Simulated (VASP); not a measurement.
Runs of VASP 6.6.1 on Mn. The structure is that of space group Fm-3m (No. 225), or close to it. The cells are those of the table. 

```tsv
task	cell	k mesh	cutoff (eV)	gap on the mesh (eV)	pressure (GPa)
single point	a = 2.522 Å, angles 60.0°, 1 atom	17 × 17 × 17	520	none	-9.5
single point	a = 2.490 Å, angles 60.0°, 1 atom	17 × 17 × 17	520	none	0.1
single point	a = 2.490 Å, angles 60.0°, 1 atom	15 × 15 × 15	520	none	0.0
single point	a = 2.421 Å, angles 60.0°, 1 atom	17 × 17 × 17	520	none	26.9
single point	a = 2.490 Å, angles 60.0°, 1 atom	25 × 25 × 25	520	none	0.1
single point	a = 2.386 Å, angles 60.0°, 1 atom	17 × 17 × 17	520	none	45.5
single point	a = 2.456 Å, angles 60.0°, 1 atom	17 × 17 × 17	520	none	12.0
single point	a = 2.586 Å, angles 60.0°, 1 atom	17 × 17 × 17	520	none	(a)
single point	a = 2.554 Å, angles 60.0°, 1 atom	17 × 17 × 17	520	none	(b)
relaxation of cell and atoms	relaxed from a = 2.552 Å, angles 60.0°, 1 atom	15 × 15 × 15	600	none	-0.1
```

Alike in all rows: level revPBE; potentials or basis VASP PAW PBE potentials, release 64 (Mn_pv); no spin polarisation; smearing fermi-dirac 0.1 eV.

Q: Estimate the missing entries.

A: (a) -23.2; (b) -17.1.

Caveats: the PAW data sets were made with another functional, which shifts forces and pressure a little; the run has no spin polarisation.

A gap of «none» marks levels without a gap at the run's occupations.

Wall time of the runs: revPBE single point (9 runs), 23 to 85 s each; revPBE cell relaxation, 70 s. They ran on one MPI rank of Intel Xeon Platinum 8175M (Skylake/Cascade Lake). Launch command: `mpirun -np 1 vasp_std > vasp.out`. This isn't a like-for-like benchmark. The hosts were shared with other jobs.
